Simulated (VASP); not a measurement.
A run of VASP 6.6.1 is set up as follows.

INCAR

```
SYSTEM = Co
  PREC = Accurate
  ENCUT = 600
  EDIFF = 1E-6
  ISMEAR = 1
  SIGMA = 0.1
  LREAL = Auto
  LASPH = .True.
  NELM = 120
  ALGO = Normal
  ISIF = 2
  LWAVE = .False.
  LCHARG = .True.
  GGA = PE
  LELF = .True.
  LVHAR = .True.
  NBANDS = 186
  GGA_COMPAT = .False.
```

Contents of KPOINTS:

```
Automatic mesh
0
Gamma
  2 2 2
  0 0 0
```

Contents of POSCAR:

```
Co
1.0
    7.3628142196      0.0000000860      0.0000000000
   -3.6814071843      6.3763841145      0.0000000000
    0.0000000000      0.0000000000      7.9135591145
Co
36
Direct
    0.1111111111      0.2222222222      0.1250000000
    0.2222222222      0.1111111111      0.3750000000
    0.1111111111      0.2222222222      0.6250000000
    0.2222222222      0.1111111111      0.8750000000
    0.1111111111      0.5555555556      0.1250000000
    0.2222222222      0.4444444444      0.3750000000
    0.1111111111      0.5555555556      0.6250000000
    0.2222222222      0.4444444444      0.8750000000
    0.1111111111      0.8888888889      0.1250000000
    0.2222222222      0.7777777778      0.3750000000
    0.1111111111      0.8888888889      0.6250000000
    0.2222222222      0.7777777778      0.8750000000
    0.4444444444      0.2222222222      0.1250000000
    0.5555555556      0.1111111111      0.3750000000
    0.4444444444      0.2222222222      0.6250000000
    0.5555555556      0.1111111111      0.8750000000
    0.4444444444      0.5555555556      0.1250000000
    0.5555555556      0.4444444444      0.3750000000
    0.4444444444      0.5555555556      0.6250000000
    0.5555555556      0.4444444444      0.8750000000
    0.4444444444      0.8888888889      0.1250000000
    0.5555555556      0.7777777778      0.3750000000
    0.4444444444      0.8888888889      0.6250000000
    0.5555555556      0.7777777778      0.8750000000
    0.7777777778      0.2222222222      0.1250000000
    0.8888888889      0.1111111111      0.3750000000
    0.7777777778      0.2222222222      0.6250000000
    0.8888888889      0.1111111111      0.8750000000
    0.7777777778      0.5555555556      0.1250000000
    0.8888888889      0.4444444444      0.3750000000
    0.7777777778      0.5555555556      0.6250000000
    0.8888888889      0.4444444444      0.8750000000
    0.7777777778      0.8888888889      0.1250000000
    0.8888888889      0.7777777778      0.3750000000
    0.7777777778      0.8888888889      0.6250000000
    0.8888888889      0.7777777778      0.8750000000
```

Potentials or basis: VASP PAW PBE potentials, release 64 (Co).

The run is started by

```console
$ cat potpaw_PBE.64/Co/POTCAR > POTCAR
$ mpirun -np 1 vasp_std > vasp.out
```

What does it give for the pressure?

-0.8 GPa.

Estimate the band gap on the k mesh.

zero (bands 162 and 163 overlap by 0.29 eV).

Stress tensor (GPa, compression positive):
```
 0.19  0.00  0.00
 0.00  0.19  0.00
 0.00  0.00 -2.79
```

Caveat: the k points lie up to 0.49 Å⁻¹ apart; the run has no spin polarisation. Spin polarisation is off, so any magnetic state and its effect on volume and gap are missing.

Timing: the PBE single point behind this (36 atoms in its input) took 19 min on one MPI rank of virtual AMD Turin. The host was shared with other jobs.
